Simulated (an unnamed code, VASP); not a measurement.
## Two plane-wave programs on Cu2O

```
Cu O
1.0
     4.20243    0.00000    0.00000
     0.00000    4.20243    0.00000
     0.00000    0.00000    4.20243
Cu O
4 2
Direct
  0.75000 0.25000 0.75000
  0.75000 0.75000 0.25000
  0.25000 0.75000 0.75000
  0.25000 0.25000 0.25000
  0.50000 0.50000 0.50000
  0.00000 0.00000 0.00000
```

Alike in both runs: task single point; functional r2SCAN; dispersion D4; k mesh 6 × 6 × 6; occupations fermi-dirac, width 0.05 eV; no spin polarisation.

|  | VASP | unnamed code |
| --- | --- | --- |
| version | VASP 6.6.1 | unnamed code |
| potentials or method | VASP PAW PBE potentials, release 64 (Cu_sv_GW, O) | unnamed-code PAW |
| plane-wave cutoff (eV) | 900 | 500 |
| valence electrons in the cell | 88 | 88 |

VASP gave:

* gap on the k mesh at the Fermi level (eV): 0.87
* least direct gap on the mesh (eV): 0.87
* pressure (GPa): 2.4

Question: Which values does the unnamed code return?

Answer: gap on the k mesh at the Fermi level (eV): 0.87; least direct gap on the mesh (eV): 0.87; pressure (GPa): 2.8.

VASP's potentials were made for PBE, not for r2SCAN.

Cost of the runs:

- unnamed code: 5.9 s of wall time on 2 threads of an Arm Neoverse V1, started by `dft run input.yaml --threads 2 --pin off --max-ram 5120MiB --backend cpu --events-out ev --progress --plain --runs-dir out`.

Each run was timed once on a host shared with other jobs, which can slow it. A time includes anything else that the run computed. The unnamed code was a development build.
